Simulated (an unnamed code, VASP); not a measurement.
Au: VASP beside the unnamed code

The input POSCAR:

```
Au
1.0
   -1.2759445813      1.6799115917      1.6799115917
    1.6799115917     -1.2759445813      1.6799115917
    1.6799115917      1.6799115917     -1.2759445813
Au
1
Direct
    0.0000000000      0.0000000000      0.0000000000
```

The input INCAR.step1:

```
SYSTEM = Au
PREC     = Accurate       ! precision mode
ENCUT    = 520            ! plane-wave cutoff, eV
ISMEAR   = 0              ! smearing method
SIGMA    = 0.15           ! smearing width, eV
LREAL    = .False.        ! projectors in reciprocal space
LASPH    = .True.         ! aspherical terms in the spheres
NELM     = 60             ! most SCF steps
NBANDS   = 12             ! bands
GGA      = PE             ! functional
ALGO     = Normal         ! electronic algorithm
EDIFF    = 1E-4           ! SCF threshold, eV
LWAVE    = .True.         ! write WAVECAR
LCHARG   = .False.        ! write CHGCAR
```

INCAR.step2

```
SYSTEM = Au
PREC     = Accurate       ! precision mode
ENCUT    = 520            ! plane-wave cutoff, eV
EDIFF    = 1E-7           ! SCF threshold, eV
ISMEAR   = 0              ! smearing method
SIGMA    = 0.15           ! smearing width, eV
LREAL    = .False.        ! projectors in reciprocal space
LASPH    = .True.         ! aspherical terms in the spheres
NELM     = 60             ! most SCF steps
ALGO     = Normal         ! electronic algorithm
ISIF     = 2              ! what is computed and relaxed
LWAVE    = .False.        ! write WAVECAR
LCHARG   = .True.         ! write CHGCAR
METAGGA  = R2SCAN         ! meta-GGA
LMIXTAU  = .True.       
LELF     = .True.         ! ELF
LVHAR    = .True.       
NBANDS   = 12             ! bands
ISTART   = 1
```

Contents of KPOINTS:

```
Automatic mesh
0
Gamma
  22 22 22
  0 0 0
```

Input for the unnamed code:

```yaml
crystal:
  lattice:
    - [-1.2759445813, 1.6799115917, 1.6799115917]
    - [1.6799115917, -1.2759445813, 1.6799115917]
    - [1.6799115917, 1.6799115917, -1.2759445813]
  atoms:
    - { symbol: Au, position: [0.0, 0.0, 0.0] }
basis:
  ecutwfc: 500
kpoints:
  mp_grid: { grid: [22, 22, 22] }
hamiltonian:
  xc: r2scan
scf:
  occupations: { method: gaussian, width: 0.15 }
output:
  forces: true
  stress: true
  eigenvalues: true
```

Alike in both runs: task single point; functional r2SCAN; k mesh 22 × 22 × 22; occupations gaussian, width 0.15 eV; no spin polarisation.

|  | VASP | unnamed code |
| --- | --- | --- |
| version | VASP 6.6.1 | unnamed code |
| potentials or method | VASP PAW PBE potentials, release 64 (Au) | scalar-relativistic, plane waves, PAW |
| plane-wave cutoff (eV) | 520 | 500 |
| valence electrons in the cell | 11 | 19 |

VASP gave:

```
gap on the k mesh at the Fermi level (eV)                     : none
pressure (GPa)                                                : 7.1
traceless stress, the component that is largest in VASP (GPa) : -1.99
```

Question: Estimate the unnamed code's values.

Answer: gap on the k mesh at the Fermi level (eV): none; pressure (GPa): 6.7; traceless stress, the component that is largest in VASP (GPa): -1.93.

VASP's potentials were made for PBE, not for r2SCAN. A gap of «none» marks a metal or a gap that the smearing closes. The functional is the same, so the differences come from potentials, cutoffs and numerics. VASP's potentials hold 11 valence electrons a cell and the unnamed code's 19, so a difference there can come from the potentials and not from the codes.

Spin-orbit coupling is off throughout.

Cost of the runs:

- unnamed code: 22 s of wall time on 1 thread of an AMD EPYC 7R43 (Zen 3), started by `dft run input.yaml --threads 1 --pin off --max-ram 2560MiB --backend cpu --events-out ev --progress --plain --runs-dir out`.

Each time is that of a single run on a host shared with other jobs, which can slow it. A run may also have computed things that aren't shown. The unnamed code was a development build. These times show the scale of the cost.
